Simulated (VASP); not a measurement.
# Rb (Im-3m) in VASP: further runs

Aim: see how the results for Rb move with the level of theory and the settings. Levels: HSE06, PBE. Tasks: single point.

All numbers are computed with VASP 6.6.1; they aren't measurements. Logs are shortened: lines on timing, memory, paths and dates and some standing lists are left out, and cuts for length are marked.

## 1. The cell of the first run

Symmetry: Im-3m, No. 229, cubic system. The conventional cell has a = 5.672 Å, b = 5.672 Å, c = 5.672 Å, α = 90.00°, β = 90.00°, γ = 90.00°.

## 2. Single point, HSE06

Input file POSCAR:

```
Rb
1.0
   -2.8359047195      2.8359047195      2.8359047195
    2.8359047195     -2.8359047195      2.8359047195
    2.8359047195      2.8359047195     -2.8359047195
Rb
1
Direct
    0.0000000000      0.0000000000      0.0000000000
```

Input file INCAR.step1:

```
PREC = Accurate ; ENCUT = 400
EDIFF = 1E-5 ; ISMEAR = -1
SIGMA = 0.1 ; LREAL = False
LASPH = True ; NELM = 120
ALGO = Normal ; ISIF = 2
LWAVE = True ; LCHARG = False
NBANDS = 10 ; GGA = PE
GGA_COMPAT = False
```

Input file INCAR.step2:

```
PREC = Accurate ; ENCUT = 400
EDIFF = 1E-6 ; ISMEAR = -1
SIGMA = 0.1 ; LREAL = False
LASPH = True ; NELM = 120
ALGO = Normal ; ISIF = 2
LWAVE = False ; LCHARG = False
GGA = PE ; LHFCALC = True
HFSCREEN = 0.2079 ; PRECFOCK = Normal
NBANDS = 10 ; ISTART = 1
GGA_COMPAT = False
```

Input file KPOINTS:

```
regular mesh
0
Gamma
  4 4 4
```

Potentials or basis: VASP PAW PBE potentials, release 64 (Rb_sv).

Command:

```console
$ cat potpaw_PBE.64/Rb_sv/POTCAR > POTCAR
$ cp INCAR.step1 INCAR
$ mpirun -np 1 vasp_std > vasp.out
$ cp INCAR.step2 INCAR
$ mpirun -np 1 vasp_std > vasp.out
```

OUTCAR:

```text
PREC = Accurate
   ENCUT = 400
   EDIFF = 1E-6
   ISMEAR = -1
   LREAL = False
   LASPH = True
   NELM = 120
   ISIF = 2
   GGA = PE
   LHFCALC = True
   HFSCREEN = 0.2079
   PRECFOCK = Normal
   ISTART = 1

 ion  position               nearest neighbor table
   1  0.000  0.000  0.000-

  LATTYP: Found a body centered cubic cell.
 ALAT       =     5.6718094390

  Lattice vectors:

 A1 = (  -2.8359047195,   2.8359047195,   2.8359047195)
 A2 = (   2.8359047195,  -2.8359047195,   2.8359047195)
 A3 = (   2.8359047195,   2.8359047195,  -2.8359047195)

Analysis of symmetry for initial positions (statically):
=====================================================================
 Subroutine PRICEL returns:
 Original cell was already a primitive cell.

 Routine SETGRP: Setting up the symmetry group for a
 body centered cubic supercell.

 Subroutine GETGRP returns: Found 48 space group operations
 (whereof 48 operations were pure point group operations)
 out of a pool of 48 trial point group operations.

The static configuration has the point symmetry O_h .

Analysis of symmetry for dynamics (positions and initial velocities):
=====================================================================
 Subroutine PRICEL returns:
 Original cell was already a primitive cell.

 Routine SETGRP: Setting up the symmetry group for a
 body centered cubic supercell.

 Subroutine GETGRP returns: Found 48 space group operations
 (whereof 48 operations were pure point group operations)
 out of a pool of 48 trial point group operations.

The dynamic configuration has the point symmetry O_h .

 Subroutine INISYM returns: Found 48 space group operations
 (whereof 48 operations are pure point group operations),
 and found     1 'primitive' translations

----------------------------------------------------------------------------------------

                                     Primitive cell

  volume of cell :      91.2294

  direct lattice vectors                    reciprocal lattice vectors
    -2.835904719  2.835904719  2.835904719     0.000000000  0.176310578  0.176310578
     2.835904719 -2.835904719  2.835904719     0.176310578  0.000000000  0.176310578
     2.835904719  2.835904719 -2.835904719     0.176310578  0.176310578  0.000000000

  length of vectors
     4.911931060  4.911931060  4.911931060     0.249340810  0.249340810  0.249340810
[... 72 lines left out ...]
   PSTRESS=    0.0 pullay stress
   NELECT =       9.0000    total number of electrons
   NUPDOWN=      -1.0000    fix difference up-down
   EMIN   =  10.00;   EMAX   =-10.00  energy-range for DOS
   EFERMI =   0.00;   METHOD = LEGACY
   ISMEAR =    -1;   SIGMA  =   0.10  broadening in eV -4-tet -1-fermi 0-gaus
   EFERMI_NEDOS =   21; number of points for ismear=-14 and -15
   IALGO  =     38    algorithm
   IMIX   =      1    mixing-type and parameters
     AMIX     =   0.40;   BMIX     =  1.00
     AMIX_MAG =   1.60;   BMIX_MAG =  1.00
  volume/ion in A,a.u.               =      91.23       615.65
  Fermi-wavevector in a.u.,A,eV,Ry     =   0.756445  1.429474  7.785377  0.572209
  Thomas-Fermi vector in A             =   1.854567
   LORBIT       =      0    0 simple, 1 ext, 2 COOP (PROOUT), +10 PAW based schemes
   GGA     = PE    functional components
   LHFCALC =     T    Hartree Fock is set to
   PRECFOCK=normal    Normal, Fast or Accurate (Low or Medium for compatibility)
   ENCUT4O =  -1.0   cutoff for four orbital integrals eV
   NKREDX  =     1    reduce k-point grid by
   NKREDY  =     1    reduce k-point grid by
   NKREDZ  =     1    reduce k-point grid by
   AEXX    =    0.2500 exact exchange contribution
   HFSCREEN=    0.2079 screening length (either q_TF or 0.3 A-1)
   HFSCREENC=   0.2079 screening length for correlation (either q_TF or 0.3 A-1)
   ENCUTFOCK=  -1.0 apply spherical cutoff to Coloumb kernel
   IVDW    =     0    specifies the selected vdW correction
   LEPSILON=     F    determine dielectric tensor
   LRPA    =     F    only Hartree local field effects (RPA)
 non-spin polarized calculation
  energy-cutoff  :      400.00
  volume of cell :       91.23
 maximum number of plane-waves:      1686
  NGX = 28; NGY = 28; NGZ = 28

 number of electron       9.0000001 magnetization

 Free energy of the ion-electron system (eV)
  ---------------------------------------------------
  ext. energy  EPLUGINS =         0.00000000
  ---------------------------------------------------
  free energy    TOTEN  =        -0.97635160 eV

  energy without entropy =       -0.92171545  energy(sigma->0) =       -0.94903352

 E-fermi :   0.0364     XC(G=0):  -4.7162

 val. band max:        0.0227306143   @ k =   0.2500   0.2500   0.0000
 cond. band min:       0.3801701810   @ k =   0.5000   0.0000   0.0000
 fundamental gap:      0.3574395667
 Fermi energy:         0.0363717281

 k-point     1 :       0.0000    0.0000    0.0000
  band No.  band energies     occupation
      1     -31.4065      2.00000
      2     -14.2756      2.00000
      3     -14.2756      2.00000
      4     -14.2756      2.00000
      5      -2.2286      2.00000
      6       4.1556      0.00000
      7       4.1556      0.00000
      8       4.1556      0.00000
      9       5.1136      0.00000
     10       5.1136      0.00000
[... 79 lines left out ...]
 k-point     8 :       0.5000    0.5000    0.5000
  band No.  band energies     occupation
      1     -31.3986      2.00000
      2     -14.3446      2.00000
      3     -14.3446      2.00000
      4     -14.3446      2.00000
      5       1.5177      0.00000
      6       1.5177      0.00000
      7       3.5093      0.00000
      8       3.5093      0.00000
      9       3.5093      0.00000
     10       5.2446      0.00000

------------------------ aborting loop because EDIFF is reached ----------------------------------------

  FORCE on cell =-STRESS in cart. coord.  units (eV):
  Direction    XX          YY          ZZ          XY          YZ          ZX
  --------------------------------------------------------------------------------------
  -------------------------------------------------------------------------------------
  Total        0.0867335      0.0867335      0.0867335     -0.0000000     -0.0000000      0.0000000
  in kB        1.5232195      1.5232195      1.5232195     -0.0000000     -0.0000000      0.0000000
  external PRESSURE =       1.5232195 kB  Pullay stress =       0.0000000 kB

 VOLUME and BASIS-vectors are now :
 -----------------------------------------------------------------------------
  energy-cutoff  :      400.00
  volume of cell :       91.23
      direct lattice vectors                 reciprocal lattice vectors
    -2.835904719  2.835904719  2.835904719     0.000000000  0.176310578  0.176310578
     2.835904719 -2.835904719  2.835904719     0.176310578  0.000000000  0.176310578
     2.835904719  2.835904719 -2.835904719     0.176310578  0.176310578  0.000000000

 POSITION                                       TOTAL-FORCE (eV/Angst)
 -----------------------------------------------------------------------------------
      0.00000      0.00000      0.00000         0.000000     -0.000000      0.000000
 -----------------------------------------------------------------------------------
    total drift:                                0.000000      0.000000      0.000000

  FREE ENERGIE OF THE ION-ELECTRON SYSTEM (eV)
  ---------------------------------------------------
  free  energy   TOTEN  =        -0.9763515952 eV

  energy  without entropy=       -0.9217154535  energy(sigma->0) =       -0.94903352
```

OUTCAR.step1:

```text
PREC = Accurate
   ENCUT = 400
   EDIFF = 1E-5
   ISMEAR = -1
   LREAL = False
[... 300 lines left out ...]

 POSITION                                       TOTAL-FORCE (eV/Angst)
 -----------------------------------------------------------------------------------
      0.00000      0.00000      0.00000         0.000000      0.000000     -0.000000
 -----------------------------------------------------------------------------------
    total drift:                               -0.000000      0.000000     -0.000000

  FREE ENERGIE OF THE ION-ELECTRON SYSTEM (eV)
  ---------------------------------------------------
  free  energy   TOTEN  =        -0.9160504258 eV

  energy  without entropy=       -0.8586659054  energy(sigma->0) =       -0.88735817
```

OSZICAR.step1:

```text
N       E                     dE             d eps       ncg     rms          rms(c)
DAV:   1     0.406264036158E+02    0.40626E+02   -0.27837E+03   160   0.535E+02
DAV:   2     0.182863006646E+01   -0.38798E+02   -0.38022E+02   174   0.115E+02
DAV:   3    -0.733194236297E+00   -0.25618E+01   -0.25507E+01   210   0.322E+01
DAV:   4    -0.913327655642E+00   -0.18013E+00   -0.17968E+00   224   0.622E+00
DAV:   5    -0.914205609158E+00   -0.87795E-03   -0.87770E-03   212   0.549E-01    0.124E+00
DAV:   6    -0.914953640421E+00   -0.74803E-03   -0.18318E-03   214   0.243E-01    0.741E-01
DAV:   7    -0.915919833122E+00   -0.96619E-03   -0.30255E-03   190   0.307E-01    0.447E-02
DAV:   8    -0.916038881787E+00   -0.11905E-03   -0.10290E-04   186   0.770E-02    0.194E-02
DAV:   9    -0.916051154249E+00   -0.12272E-04   -0.12198E-05   194   0.253E-02    0.531E-03
DAV:  10    -0.916050425779E+00    0.72847E-06   -0.32503E-06    98   0.103E-02
   1 F= -.91605043E+00 E0= -.88735817E+00  d E =-.573845E-01
```

Wall time 4.2 min (1 thread of Intel Xeon (Emerald Rapids), shared host); peak memory 0.27 GiB.

What came out:

```yaml
Free_energy: -0.9764 eV
Pressure: 0.2 GPa
Band_gap_on_the_k_mesh: zero (an odd number of electrons rules out a gap without spin polarisation)
```

Levels at points of the mesh, in eV from the Fermi level:
```tsv
k point	band 1	band 2	band 3	band 4	band 5	band 6	band 7	band 8
(0.00, 0.00, 0.00)	-31.44	-14.31	-14.31	-14.31	-2.26	4.12	4.12	4.12
(0.50, 0.00, 0.00)	-31.44	-14.41	-14.34	-14.31	0.34	0.81	2.93	4.70
(0.50, 0.50, 0.50)	-31.43	-14.38	-14.38	-14.38	1.48	1.48	3.47	3.47
```

Caveat: the k points lie up to 0.39 Å⁻¹ apart, too coarse for converged energies and pressures of a metal; the PAW data sets were made with another functional, which shifts forces and pressure a little.

## 3. Single point, PBE

Input file INCAR:

```
PREC = Accurate
ENCUT = 500
EDIFF = 1E-6
ISMEAR = -1
SIGMA = 0.1
LREAL = F
LASPH = T
NELM = 120
ALGO = Normal
ISIF = 2
LWAVE = F
LCHARG = F
GGA = PE
NBANDS = 10
GGA_COMPAT = F
```

Input file KPOINTS:

```
regular mesh
0
Gamma
  8 8 8
```

Input file POSCAR:

```
Rb
1.0
   -2.8359280887      2.8359280887      2.8359280887
    2.8359280887     -2.8359280887      2.8359280887
    2.8359280887      2.8359280887     -2.8359280887
Rb
1
Direct
    0.0000000000      0.0000000000      0.0000000000
```

Potentials or basis: VASP PAW PBE potentials, release 64 (Rb_sv).

Command:

```console
$ cat potpaw_PBE.64/Rb_sv/POTCAR > POTCAR
$ mpirun -np 1 vasp_std > vasp.out
```

It took 22 s on 1 thread of Intel Xeon 8481C, shared host; peak memory 0.2 GiB.

The run converged. Its results:

| Quantity | Value |
| --- | --- |
| Free energy | -0.9492 eV |
| Pressure | 0.0 GPa |
| Band gap on the k mesh | zero (an odd number of electrons rules out a gap without spin polarisation) |

Levels at points of the mesh, in eV from the Fermi level:
```csv
k point,band 1,band 2,band 3,band 4,band 5,band 6,band 7,band 8
"(0.00, 0.00, 0.00)",-28.91,-12.95,-12.95,-12.95,-1.97,3.67,3.67,3.67
"(0.50, 0.00, 0.00)",-28.90,-13.04,-12.98,-12.95,0.24,0.78,2.58,4.25
"(0.50, 0.50, 0.50)",-28.90,-13.02,-13.02,-13.02,1.26,1.26,3.24,3.24
```

The gap in the log of VASP goes by the Fermi energy; the results here count the filled bands.